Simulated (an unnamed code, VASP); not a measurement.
# Ru in VASP and in the unnamed code

File INCAR:

```
PREC     = Accurate       # precision mode
ENCUT    = 500            # plane-wave cutoff, eV
EDIFF    = 1E-6           # SCF threshold, eV
ISMEAR   = 0              # smearing method
SIGMA    = 0.1            # smearing width, eV
LREAL    = False          # projectors in reciprocal space
LASPH    = True           # aspherical terms in the spheres
NELM     = 120            # most SCF steps
ALGO     = Normal         # electronic algorithm
ISIF     = 2              # what is computed and relaxed
LWAVE    = False          # write WAVECAR
LCHARG   = True           # write CHGCAR
GGA      = PS             # functional
LELF     = True           # ELF
LVHAR    = True         
NBANDS   = 13             # bands
GGA_COMPAT= False
```

KPOINTS

```
Automatic mesh
0
Gamma
  18 18 18
```

File POSCAR:

```
Ru
1.0
   -1.5701468261      1.5701468261      1.5701468261
    1.5701468261     -1.5701468261      1.5701468261
    1.5701468261      1.5701468261     -1.5701468261
Ru
1
Direct
    0.0000000000      0.0000000000      0.0000000000
```

Input for the unnamed code:

```yaml
crystal:
  lattice:
    - [-1.5701468261, 1.5701468261, 1.5701468261]
    - [1.5701468261, -1.5701468261, 1.5701468261]
    - [1.5701468261, 1.5701468261, -1.5701468261]
  atoms:
    - { symbol: Ru, position: [0.0, 0.0, 0.0] }
basis:
  ecutwfc: 420
kpoints:
  mp_grid: { grid: [18, 18, 18] }
hamiltonian:
  xc: pbesol
scf:
  occupations: { method: gaussian, width: 0.1 }
output:
  forces: true
  stress: true
  eigenvalues: true
```

Alike in both runs: task single point; functional PBEsol; k mesh 18 × 18 × 18; occupations gaussian, width 0.1 eV; no spin polarisation.

|  | VASP | unnamed code |
| --- | --- | --- |
| version | VASP 6.6.1 | unnamed code |
| potentials or method | VASP PAW PBE potentials, release 64 (Ru_pv) | scalar-relativistic, plane waves, PAW |
| plane-wave cutoff (eV) | 500 | 420 |
| valence electrons in the cell | 14 | 16 |

|  | VASP | unnamed code | unnamed code less VASP |
| --- | --- | --- | --- |
| gap on the k mesh at the Fermi level (eV) | none | none | - |
| pressure (GPa) | -28.1 | -28.0 | +0.10 |

VASP's potentials were made for PBE, not for PBEsol. A gap of «none» marks a metal or a gap that the smearing closes. VASP's potentials hold 14 valence electrons a cell and the unnamed code's 16, so a difference there can come from the potentials and not from the codes.

Time and hardware:

- unnamed code: 4.9 s of wall time on 1 thread (processor not recorded), started by `dft run input.yaml --threads 1 --pin off --max-ram 1331MiB --backend cpu --events-out ev --progress --plain --runs-dir out`.

Each time is that of a single run on a shared host, so it is rough. A run may also have computed things that aren't shown. The unnamed code was a development build.
